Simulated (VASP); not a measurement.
# Co (Fd-3m) in VASP: notebook

Co is run at these levels: r2SCAN; tasks: single point, relaxation of cell and atoms.

Program: VASP 6.6.1. These are calculated values, not measurements. Logs are shortened: lines on timing, memory, paths and dates and some standing lists are left out, and cuts for length are marked.

## (1) The cell of the first run

It takes space group Fd-3m (No. 227, cubic). The conventional cell has a = 4.917 Å, b = 4.917 Å, c = 4.917 Å, α = 90.00°, β = 90.00°, γ = 90.00°. Within 2.8 Å of Co (site symmetry -43m) lie 4 Co at 2.13 Å.

This isn't the form of Co at room conditions, which is hcp.

## (2) Single point, r2SCAN (14.86 Å³/atom)

The input, POSCAR:

```
Co
1.0
    0.0000000000      2.4586672351      2.4586672351
    2.4586672351      0.0000000000      2.4586672351
    2.4586672351      2.4586672351      0.0000000000
Co
2
Direct
    0.1250000000      0.1250000000      0.1250000000
    0.8750000000      0.8750000000      0.8750000000
```

The input, INCAR.step1:

```
ALGO = Normal
EDIFF = 1E-4
ENCUT = 520
GGA = PE
ISMEAR = -1
LASPH = True
LCHARG = False
LREAL = False
LWAVE = True
NBANDS = 16
NELM = 60
PREC = Accurate
SIGMA = 0.1
```

The input, INCAR.step2:

```
ALGO = Normal
EDIFF = 1E-6
ENCUT = 520
ISIF = 2
ISMEAR = -1
ISTART = 1
LASPH = True
LCHARG = False
LMIXTAU = True
LREAL = False
LWAVE = False
METAGGA = R2SCAN
NBANDS = 16
NELM = 60
PREC = Accurate
SIGMA = 0.1
```

The input, KPOINTS:

```
k-points
0
Gamma
  13 13 13
```

Potentials or basis: VASP PAW PBE potentials, release 64 (Co).

The run is started by

```
$ cat potpaw_PBE.64/Co/POTCAR > POTCAR
$ cp INCAR.step1 INCAR
$ mpirun -np 1 vasp_std > vasp.out
$ cp INCAR.step2 INCAR
$ mpirun -np 1 vasp_std > vasp.out
```

OUTCAR:

```text
EDIFF = 1E-6
   ENCUT = 520
   ISIF = 2
   ISMEAR = -1
   ISTART = 1
   LASPH = True
   LREAL = False
   METAGGA = R2SCAN
   NELM = 60
   PREC = Accurate

 ion  position               nearest neighbor table
   1  0.125  0.125  0.125-   2 2.13   2 2.13   2 2.13   2 2.13
   2  0.875  0.875  0.875-   1 2.13   1 2.13   1 2.13   1 2.13

  LATTYP: Found a face centered cubic cell.
 ALAT       =     4.9173344702

  Lattice vectors:

 A1 = (   0.0000000000,   2.4586672351,   2.4586672351)
 A2 = (   2.4586672351,   0.0000000000,   2.4586672351)
 A3 = (   2.4586672351,   2.4586672351,   0.0000000000)

Analysis of symmetry for initial positions (statically):
=====================================================================
 Subroutine PRICEL returns:
 Original cell was already a primitive cell.

 Routine SETGRP: Setting up the symmetry group for a
 face centered cubic supercell.

 Subroutine GETGRP returns: Found 48 space group operations
 (whereof 12 operations were pure point group operations)
 out of a pool of 48 trial point group operations.

The static configuration has the point symmetry D_3d.
 The point group associated with its full space group is O_h .

Analysis of symmetry for dynamics (positions and initial velocities):
=====================================================================
 Subroutine PRICEL returns:
 Original cell was already a primitive cell.

 Routine SETGRP: Setting up the symmetry group for a
 face centered cubic supercell.

 Subroutine GETGRP returns: Found 48 space group operations
 (whereof 12 operations were pure point group operations)
 out of a pool of 48 trial point group operations.

The dynamic configuration has the point symmetry D_3d.
 The point group associated with its full space group is O_h .

 Subroutine INISYM returns: Found 48 space group operations
 (whereof 12 operations are pure point group operations),
 and found     1 'primitive' translations

----------------------------------------------------------------------------------------

                                     Primitive cell

  volume of cell :      29.7255

  direct lattice vectors                    reciprocal lattice vectors
     0.000000000  2.458667235  2.458667235    -0.203362209  0.203362209  0.203362209
     2.458667235  0.000000000  2.458667235     0.203362209 -0.203362209  0.203362209
     2.458667235  2.458667235  0.000000000     0.203362209  0.203362209 -0.203362209

[... 82 lines left out ...]
   NELM   =     60;   NELMIN=  2; NELMDL=  0     # of ELM steps
   EDIFF  = 0.1E-05   stopping-criterion for ELM
   LREAL  =      F    real-space projection
   EDIFFG = 0.1E-04   stopping-criterion for IOM
   NSW    =      0    number of steps for IOM
   IBRION =     -1    ionic relax: 0-MD 1-quasi-New 2-CG
   NFREE  =      0    steps in history (QN), initial steepest desc. (CG)
   ISIF   =      2    stress and relaxation
   ISYM   =      2    0-nonsym 1-usesym 2-fastsym
   POTIM  = 0.5000    time-step for ionic-motion
   TEBEG  =    0.0;   TEEND  =   0.0 temperature during run
   PSTRESS=    0.0 pullay stress
   NELECT =      18.0000    total number of electrons
   NUPDOWN=      -1.0000    fix difference up-down
   EMIN   =  10.00;   EMAX   =-10.00  energy-range for DOS
   EFERMI =   0.00;   METHOD = LEGACY
   ISMEAR =    -1;   SIGMA  =   0.10  broadening in eV -4-tet -1-fermi 0-gaus
   EFERMI_NEDOS =   21; number of points for ismear=-14 and -15
   IALGO  =     38    algorithm
   IMIX   =      4    mixing-type and parameters
     AMIX     =   0.40;   BMIX     =  1.00
     AMIX_MAG =   1.60;   BMIX_MAG =  1.00
  volume/ion in A,a.u.               =      14.86       100.30
  Fermi-wavevector in a.u.,A,eV,Ry     =   1.385020  2.617307 26.099774  1.918279
  Thomas-Fermi vector in A             =   2.509469
   LORBIT       =      0    0 simple, 1 ext, 2 COOP (PROOUT), +10 PAW based schemes
   METAGGA = R2SCAN    functional components
   LHFCALC =     F    Hartree Fock is set to
   AEXX    =    0.0000 exact exchange contribution
   IVDW    =     0    specifies the selected vdW correction
   LEPSILON=     F    determine dielectric tensor
   LRPA    =     F    only Hartree local field effects (RPA)
 non-spin polarized calculation
  energy-cutoff  :      520.00
  volume of cell :       29.73
 maximum number of plane-waves:       821
 NGX is ok and might be reduce to    28
   NGX = 13   NGY = 13   NGZ = 13

 number of electron      17.9999991 magnetization

 Free energy of the ion-electron system (eV)
  ---------------------------------------------------
  ext. energy  EPLUGINS =         0.00000000
  ---------------------------------------------------
  free energy    TOTEN  =       -23.14980738 eV

  energy without entropy =      -23.00941979  energy(sigma->0) =      -23.07961359

 E-fermi :   6.2233     XC(G=0): -12.1193

 val. band max:        6.2222156302   @ k =   0.3077   0.1538   0.0769
 cond. band min:       6.2250024514   @ k =   0.4615   0.3846   0.0769
 fundamental gap:      0.0027868212
 Fermi energy:         6.2233163603

 k-point     1 :       0.0000    0.0000    0.0000
  band No.  band energies     occupation
      1      -0.9032      2.00000
      2       3.0591      2.00000
      3       3.0591      2.00000
      4       3.2237      2.00000
      5       3.2237      2.00000
      6       3.2237      2.00000
[... 433 lines left out ...]
      3       3.2264      2.00000
      4       3.2800      2.00000
      5       3.5031      2.00000
      6       3.7849      2.00000
[... 8 lines left out ...]
     15      18.0956      0.00000
     16      22.8446      0.00000

 [... further k-points ...]

------------------------ aborting loop because EDIFF is reached ----------------------------------------

  FORCE on cell =-STRESS in cart. coord.  units (eV):
  Direction    XX          YY          ZZ          XY          YZ          ZX
  --------------------------------------------------------------------------------------
  -------------------------------------------------------------------------------------
  Total       -1.0252917     -1.0252917     -1.0252917     -0.0000000     -0.0000000      0.0000000
  in kB      -55.2622737    -55.2622737    -55.2622737     -0.0000000     -0.0000000      0.0000000
  external PRESSURE =     -55.2622737 kB  Pullay stress =       0.0000000 kB

 VOLUME and BASIS-vectors are now :
 -----------------------------------------------------------------------------
  energy-cutoff  :      520.00
  volume of cell :       29.73
      direct lattice vectors                 reciprocal lattice vectors
     0.000000000  2.458667235  2.458667235    -0.203362209  0.203362209  0.203362209
     2.458667235  0.000000000  2.458667235     0.203362209 -0.203362209  0.203362209
     2.458667235  2.458667235  0.000000000     0.203362209  0.203362209 -0.203362209

 POSITION                                       TOTAL-FORCE (eV/Angst)
 -----------------------------------------------------------------------------------
      0.61467      0.61467      0.61467         0.000000      0.000000      0.000000
      4.30267      4.30267      4.30267        -0.000000     -0.000000     -0.000000
 -----------------------------------------------------------------------------------
    total drift:                                0.000000      0.000000     -0.000000

  FREE ENERGIE OF THE ION-ELECTRON SYSTEM (eV)
  ---------------------------------------------------
  free  energy   TOTEN  =       -23.1498073828 eV

  energy  without entropy=      -23.0094197943  energy(sigma->0) =      -23.07961359
```

OUTCAR.step1:

```text
EDIFF = 1E-4
   ENCUT = 520
   GGA = PE
   ISMEAR = -1
   LASPH = True
[... 679 lines left out ...]
      0.61467      0.61467      0.61467         0.000000     -0.000000     -0.000000
      4.30267      4.30267      4.30267        -0.000000      0.000000      0.000000
 -----------------------------------------------------------------------------------
    total drift:                                0.000000      0.000000     -0.000000

  FREE ENERGIE OF THE ION-ELECTRON SYSTEM (eV)
  ---------------------------------------------------
  free  energy   TOTEN  =       -11.4639895319 eV

  energy  without entropy=      -11.3201172125  energy(sigma->0) =      -11.39205337
```

It took 87 s on 1 thread of AMD EPYC 9R45 (Zen 5), shared host; peak memory 0.15 GiB.

Results:

```yaml
Free_energy: -23.1498 eV
Pressure: -5.5 GPa
Band_gap_on_the_k_mesh: zero (bands 9 and 10 overlap by 0.83 eV)
```

Caveat: the cell stands under tension; the PAW data sets were made with another functional, which shifts forces and pressure a little; the run has no spin polarisation. Spin polarisation is off, so any magnetic state and its effect on volume and gap are missing.

[end of part 1 of 3]

The gap in the log of VASP goes by the Fermi energy; the results here count the filled bands.